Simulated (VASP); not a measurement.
# SiNi (P2_13) in VASP: a series of runs

SiNi is run at these levels: r2SCAN; tasks: single point.

Everything below comes from runs of VASP 6.6.1. Logs are shortened: lines on timing, memory, paths and dates and some standing lists are left out, and cuts for length are marked.

**1. The cell of the first run**

The structure is cubic, space group P2_13 (No. 198). Conventional cell: a = 4.465 Å, b = 4.465 Å, c = 4.465 Å, α = 90.00°, β = 90.00°, γ = 90.00°. Within 2.9 Å of Si (site symmetry 3) lie 7 Ni at 2.21 to 2.47 Å and 6 Si at 2.74 Å. Ni (site symmetry 3) has 7 Si at 2.21 to 2.47 Å and 6 Ni at 2.75 Å within 2.9 Å.

**2. Single point, r2SCAN (atoms displaced along a vibrational mode)**

Input file POSCAR:

```
SiNi
1.0
    4.4648149096      0.0000000000      0.0000000000
    0.0000000000      4.4648149096      0.0000000000
    0.0000000000      0.0000000000      4.4648149096
Si Ni
4 4
Direct
    0.8624383906      0.8624383906      0.8624383906
    0.6375616094      0.1375616094      0.3624383906
    0.3624383906      0.6375616094      0.1375616094
    0.1375616094      0.3624383906      0.6375616094
    0.1479638171      0.1479638171      0.1479638171
    0.3520361829      0.8520361829      0.6479638171
    0.6479638171      0.3520361829      0.8520361829
    0.8520361829      0.6479638171      0.3520361829
```

Input file INCAR.step1:

```
SYSTEM = SiNi
ALGO = Normal
EDIFF = 1E-4
ENCUT = 520
GGA = PE
ISMEAR = 0
LASPH = .True.
LCHARG = .False.
LREAL = .False.
LWAVE = .True.
NBANDS = 38
NELM = 60
PREC = Accurate
SIGMA = 0.15
```

Input file INCAR.step2:

```
SYSTEM = SiNi
ALGO = Normal
EDIFF = 1E-7
ENCUT = 520
ISIF = 2
ISMEAR = 0
ISTART = 1
LASPH = .True.
LCHARG = .False.
LMIXTAU = .True.
LREAL = .False.
LWAVE = .False.
METAGGA = R2SCAN
NBANDS = 38
NELM = 60
PREC = Accurate
SIGMA = 0.15
```

Input file KPOINTS:

```
k-points
0
Gamma
  10 10 10
  0 0 0
```

Potentials or basis: VASP PAW PBE potentials, release 64 (Si, Ni).

Run with:

```
$ cat potpaw_PBE.64/Si/POTCAR potpaw_PBE.64/Ni/POTCAR > POTCAR
$ cp INCAR.step1 INCAR
$ mpirun -np 1 vasp_std > vasp.out
$ cp INCAR.step2 INCAR
$ mpirun -np 1 vasp_std > vasp.out
```

OUTCAR:

```text
SYSTEM = SiNi
   EDIFF = 1E-7
   ENCUT = 520
   ISIF = 2
   ISMEAR = 0
   ISTART = 1
   LASPH = .True.
   LREAL = .False.
   METAGGA = R2SCAN
   NELM = 60
   PREC = Accurate

 ion  position               nearest neighbor table
   1  0.862  0.862  0.862-   5 2.21   6 2.39   7 2.39   8 2.39   8 2.47   7 2.47   6 2.47   2 2.74
                             3 2.74   4 2.74   4 2.74   3 2.74   2 2.74
   2  0.638  0.138  0.362-   6 2.21   5 2.39   7 2.39   8 2.39   5 2.47   8 2.47   7 2.47   4 2.74
                             1 2.74   1 2.74   3 2.74   3 2.74   4 2.74
   3  0.362  0.638  0.138-   7 2.21   6 2.39   5 2.39   8 2.39   5 2.47   6 2.47   8 2.47   4 2.74
                             1 2.74   4 2.74   2 2.74   1 2.74   2 2.74
   4  0.138  0.362  0.638-   8 2.21   6 2.39   7 2.39   5 2.39   7 2.47   5 2.47   6 2.47   3 2.74
                             1 2.74   3 2.74   1 2.74   2 2.74   2 2.74
   5  0.148  0.148  0.148-   1 2.21   2 2.39   3 2.39   4 2.39   4 2.47   3 2.47   2 2.47   6 2.75
                             6 2.75   7 2.75   8 2.75   8 2.75   7 2.75
   6  0.352  0.852  0.648-   2 2.21   1 2.39   3 2.39   4 2.39   1 2.47   4 2.47   3 2.47   7 2.75
                             8 2.75   5 2.75   5 2.75   7 2.75   8 2.75
   7  0.648  0.352  0.852-   3 2.21   2 2.39   1 2.39   4 2.39   1 2.47   2 2.47   4 2.47   6 2.75
                             8 2.75   8 2.75   6 2.75   5 2.75   5 2.75
   8  0.852  0.648  0.352-   4 2.21   2 2.39   3 2.39   1 2.39   3 2.47   1 2.47   2 2.47   6 2.75
                             7 2.75   7 2.75   5 2.75   5 2.75   6 2.75

  LATTYP: Found a simple cubic cell.
 ALAT       =     4.4648149096

  Lattice vectors:

 A1 = (   4.4648149096,   0.0000000000,   0.0000000000)
 A2 = (   0.0000000000,   4.4648149096,   0.0000000000)
 A3 = (   0.0000000000,   0.0000000000,   4.4648149096)

Analysis of symmetry for initial positions (statically):
=====================================================================
 Subroutine PRICEL returns:
 Original cell was already a primitive cell.

 Routine SETGRP: Setting up the symmetry group for a
 simple cubic supercell.

 Subroutine GETGRP returns: Found 12 space group operations
 (whereof  3 operations were pure point group operations)
 out of a pool of 48 trial point group operations.

The static configuration has the point symmetry C_3 .
 The point group associated with its full space group is T   .

Analysis of symmetry for dynamics (positions and initial velocities):
=====================================================================
 Subroutine PRICEL returns:
 Original cell was already a primitive cell.

 Routine SETGRP: Setting up the symmetry group for a
 simple cubic supercell.

 Subroutine GETGRP returns: Found 12 space group operations
 (whereof  3 operations were pure point group operations)
 out of a pool of 48 trial point group operations.

The dynamic configuration has the point symmetry C_3 .
 The point group associated with its full space group is T   .

 Subroutine INISYM returns: Found 12 space group operations
 (whereof  3 operations are pure point group operations),
 and found     1 'primitive' translations

----------------------------------------------------------------------------------------

                                     Primitive cell

  volume of cell :      89.0042

  direct lattice vectors                    reciprocal lattice vectors
     4.464814910  0.000000000  0.000000000     0.223973450  0.000000000  0.000000000
     0.000000000  4.464814910  0.000000000     0.000000000  0.223973450  0.000000000
     0.000000000  0.000000000  4.464814910     0.000000000  0.000000000  0.223973450

  length of vectors
     4.464814910  4.464814910  4.464814910     0.223973450  0.223973450  0.223973450

  position of ions in fractional coordinates (direct lattice)
     0.862438391  0.862438391  0.862438391
     0.637561609  0.137561609  0.362438391
     0.362438391  0.637561609  0.137561609
     0.137561609  0.362438391  0.637561609
     0.147963817  0.147963817  0.147963817
     0.352036183  0.852036183  0.647963817
     0.647963817  0.352036183  0.852036183
     0.852036183  0.647963817  0.352036183

  ion indices of the primitive-cell ions
   primitive index   ion index
                 1           1
                 2           2
                 3           3
                 4           4
                 5           5
                 6           6
                 7           7
                 8           8

----------------------------------------------------------------------------------------

 KPOINTS: k-points

Automatic generation of k-mesh.
 Grid dimensions read from file:
 generate k-points for:   10   10   10

 Generating k-lattice:

  Cartesian coordinates                     Fractional coordinates (reciprocal lattice)
     0.022397345  0.000000000  0.000000000     0.100000000  0.000000000  0.000000000
     0.000000000  0.022397345  0.000000000     0.000000000  0.100000000  0.000000000
     0.000000000  0.000000000  0.022397345     0.000000000  0.000000000  0.100000000

  Length of vectors
     0.022397345  0.022397345  0.022397345

  Shift w.r.t. Gamma in fractional coordinates (k-lattice)
     0.000000000  0.000000000  0.000000000

 Subroutine IBZKPT returns following result:
 ===========================================

 Found     76 irreducible k-points:

 Following reciprocal coordinates:
            Coordinates               Weight
  0.000000  0.000000  0.000000      1.000000
  0.100000  0.000000  0.000000      6.000000
  0.200000  0.000000  0.000000      6.000000
  0.300000  0.000000  0.000000      6.000000
  0.400000  0.000000  0.000000      6.000000
  0.500000  0.000000  0.000000      3.000000
[... 16 lines left out ...]
  0.300000  0.300000  0.000000     12.000000
  0.400000  0.300000  0.000000     12.000000
 [... further k-points ...]
   k-points           NKPTS =     76   k-points in BZ     NKDIM =     76   number of bands    NBANDS=     38
   number of dos      NEDOS =    301   number of ions     NIONS =      8
   total plane-waves  NPLWV =  46656
   dimension x,y,z NGX =    36 NGY =   36 NGZ =   36
   dimension x,y,z NGXF=    72 NGYF=   72 NGZF=   72
   ions per type =               4   4
   NGX,Y,Z   is equivalent  to a cutoff of  13.40, 13.40, 13.40 a.u.
   NGXF,Y,Z  is equivalent  to a cutoff of  26.81, 26.81, 26.81 a.u.
 SYSTEM =  SiNi
   PREC   = accura    normal or accurate (medium, high low for compatibility)
   ISTART =      1    job   : 0-new  1-cont  2-samecut
   ICHARG =      0    charge: 1-file 2-atom 10-const
   ISPIN  =      1    spin polarized calculation?
   LNONCOLLINEAR =      F non collinear calculations
   LSORBIT =      F    spin-orbit coupling
   LASPH  =      T    aspherical Exc in radial PAW
   ENCUT  =  520.0 eV  38.22 Ry    6.18 a.u.   8.30  8.30  8.30*2*pi/ulx,y,z
   NELM   =     60;   NELMIN=  2; NELMDL=  0     # of ELM steps
   EDIFF  = 0.1E-06   stopping-criterion for ELM
   LREAL  =      F    real-space projection
   EDIFFG = 0.1E-05   stopping-criterion for IOM
   NSW    =      0    number of steps for IOM
   IBRION =     -1    ionic relax: 0-MD 1-quasi-New 2-CG
   NFREE  =      0    steps in history (QN), initial steepest desc. (CG)
   ISIF   =      2    stress and relaxation
   ISYM   =      2    0-nonsym 1-usesym 2-fastsym
   POTIM  = 0.5000    time-step for ionic-motion
   TEBEG  =    0.0;   TEEND  =   0.0 temperature during run
   PSTRESS=    0.0 pullay stress
   NELECT =      56.0000    total number of electrons
   NUPDOWN=      -1.0000    fix difference up-down
   EMIN   =  10.00;   EMAX   =-10.00  energy-range for DOS
   EFERMI =   0.00;   METHOD = LEGACY
   ISMEAR =     0;   SIGMA  =   0.15  broadening in eV -4-tet -1-fermi 0-gaus
   EFERMI_NEDOS =   21; number of points for ismear=-14 and -15
   IALGO  =     38    algorithm
   IMIX   =      4    mixing-type and parameters
     AMIX     =   0.40;   BMIX     =  1.00
     AMIX_MAG =   1.60;   BMIX_MAG =  1.00
  volume/ion in A,a.u.               =      11.13        75.08
  Fermi-wavevector in a.u.,A,eV,Ry     =   1.402816  2.650938 26.774806  1.967893
  Thomas-Fermi vector in A             =   2.525540
   LORBIT       =      0    0 simple, 1 ext, 2 COOP (PROOUT), +10 PAW based schemes
   METAGGA = R2SCAN    functional components
   LHFCALC =     F    Hartree Fock is set to
   AEXX    =    0.0000 exact exchange contribution
   IVDW    =     0    specifies the selected vdW correction
   LEPSILON=     F    determine dielectric tensor
   LRPA    =     F    only Hartree local field effects (RPA)
 non-spin polarized calculation
 Gauss-broadening in eV      SIGMA  =   0.15
  energy-cutoff  :      520.00
  volume of cell :       89.00
 maximum number of plane-waves:      2440
 NGX is ok and might be reduce to    36

 number of electron      56.0000042 magnetization

 Free energy of the ion-electron system (eV)
  ---------------------------------------------------
  ext. energy  EPLUGINS =         0.00000000
  ---------------------------------------------------
  free energy    TOTEN  =       -85.52596527 eV

  energy without entropy =      -85.49772051  energy(sigma->0) =      -85.51184289

 E-fermi :  12.2997     XC(G=0): -13.6906

 val. band max:       12.2948257944   @ k =   0.3000   0.2000   0.0000
 cond. band min:      12.3133056477   @ k =  -0.1000   0.2000   0.0000
 fundamental gap:      0.0184798533
 Fermi energy:        12.2997495779

 k-point     1 :       0.0000    0.0000    0.0000
  band No.  band energies     occupation
      1      -2.9770      2.00000
      2       2.8487      2.00000
      3       2.8487      2.00000
      4       2.8487      2.00000
      5       5.5036      2.00000
      6       5.5036      2.00000
[... 30 lines left out ...]
     37      17.3808      0.00000
     38      17.3808      0.00000

 k-point     2 :       0.1000    0.0000    0.0000
  band No.  band energies     occupation
      1      -2.9003      2.00000
      2       2.1738      2.00000
      3       2.9029      2.00000
      4       3.3499      2.00000
      5       5.1715      2.00000
      6       5.5366      2.00000
[... 30 lines left out ...]
     37      16.6187      0.00000
     38      17.6968      0.00000

 k-point     3 :       0.2000    0.0000    0.0000
  band No.  band energies     occupation
      1      -2.6716      2.00000
      2       1.3504      2.00000
      3       3.0634      2.00000
      4       3.7516      2.00000
      5       5.0402      2.00000
      6       5.6067      2.00000
[... 30 lines left out ...]
     37      17.1328      0.00000
     38      18.0393      0.00000

 k-point     4 :       0.3000    0.0000    0.0000
  band No.  band energies     occupation
      1      -2.2946      2.00000
      2       0.4758      2.00000
      3       3.3234      2.00000
      4       4.1142      2.00000
      5       4.9936      2.00000
      6       5.6116      2.00000
[... 30 lines left out ...]
     37      17.1465      0.00000
     38      17.4211      0.00000
[... 703 lines left out ...]
      4       3.1105      2.00000
      5       5.2421      2.00000
      6       5.2421      2.00000
[... 30 lines left out ...]
     37      18.5072      0.00000
     38      18.5072      0.00000

 k-point    23 :       0.3000    0.3000    0.0000
  band No.  band energies     occupation
      1      -1.6326      2.00000
      2       0.6405      2.00000
      3       1.7481      2.00000
      4       3.6061      2.00000
      5       5.1068      2.00000
      6       5.2924      2.00000
[... 30 lines left out ...]
     37      18.2193      0.00000
     38      18.6872      0.00000

 k-point    24 :       0.4000    0.3000    0.0000
  band No.  band energies     occupation
      1      -1.1349      2.00000
      2       0.1420      2.00000
      3       1.8638      2.00000
      4       2.9467      2.00000
      5       5.4694      2.00000
      6       5.5589      2.00000
[... 30 lines left out ...]
     37      18.5472      0.00000
     38      19.1169      0.00000

 [... further k-points ...]

------------------------ aborting loop because EDIFF is reached ----------------------------------------

  FORCE on cell =-STRESS in cart. coord.  units (eV):
  Direction    XX          YY          ZZ          XY          YZ          ZX
  --------------------------------------------------------------------------------------
  -------------------------------------------------------------------------------------
  Total        0.8899919      0.8899919      0.8899919      0.0000000     -0.0000000     -0.0000000
  in kB       16.0208764     16.0208764     16.0208764      0.0000000     -0.0000000     -0.0000000
  external PRESSURE =      16.0208764 kB  Pullay stress =       0.0000000 kB

 VOLUME and BASIS-vectors are now :
 -----------------------------------------------------------------------------
  energy-cutoff  :      520.00
  volume of cell :       89.00
      direct lattice vectors                 reciprocal lattice vectors
     4.464814910  0.000000000  0.000000000     0.223973450  0.000000000  0.000000000
     0.000000000  4.464814910  0.000000000     0.000000000  0.223973450  0.000000000
     0.000000000  0.000000000  4.464814910     0.000000000  0.000000000  0.223973450

 POSITION                                       TOTAL-FORCE (eV/Angst)
 -----------------------------------------------------------------------------------
      3.85063      3.85063      3.85063        -0.834988     -0.834988     -0.834988
      2.84659      0.61419      1.61822         0.834988      0.834988     -0.834988
      1.61822      2.84659      0.61419        -0.834988      0.834988      0.834988
      0.61419      1.61822      2.84659         0.834988     -0.834988      0.834988
      0.66063      0.66063      0.66063         0.223619      0.223619      0.223619
      1.57178      3.80418      2.89304        -0.223619     -0.223619      0.223619
      2.89304      1.57178      3.80418         0.223619     -0.223619     -0.223619
      3.80418      2.89304      1.57178        -0.223619      0.223619     -0.223619
 -----------------------------------------------------------------------------------
    total drift:                                0.000000      0.000000     -0.000000

  FREE ENERGIE OF THE ION-ELECTRON SYSTEM (eV)
  ---------------------------------------------------
  free  energy   TOTEN  =       -85.5259652737 eV

  energy  without entropy=      -85.4977205109  energy(sigma->0) =      -85.51184289
```

Wall time 11 min (1 thread of AMD EPYC 7R13, shared host); peak memory 0.34 GiB.

What came out:

```yaml
Free_energy: -85.5260 eV
Pressure: 1.6 GPa
Largest_force: 1.446 eV/Å
Band_gap_on_the_k_mesh: zero (bands 28 and 29 overlap by 1.25 eV)
```

Forces on the atoms (eV/Å):
```
Si  -0.835 -0.835 -0.835
Si   0.835  0.835 -0.835
Si  -0.835  0.835  0.835
Si   0.835 -0.835  0.835
Ni   0.224  0.224  0.224
Ni  -0.224 -0.224  0.224
Ni   0.224 -0.224 -0.224
Ni  -0.224  0.224 -0.224
```

Caveat: the cell differs from its parent crystal (atoms displaced along a vibrational mode); the PAW data sets were made with another functional, which shifts forces and pressure a little. Spin polarisation is off, so any magnetic state and its effect on volume and gap are missing.

(Part 1 of 2 ends here.)
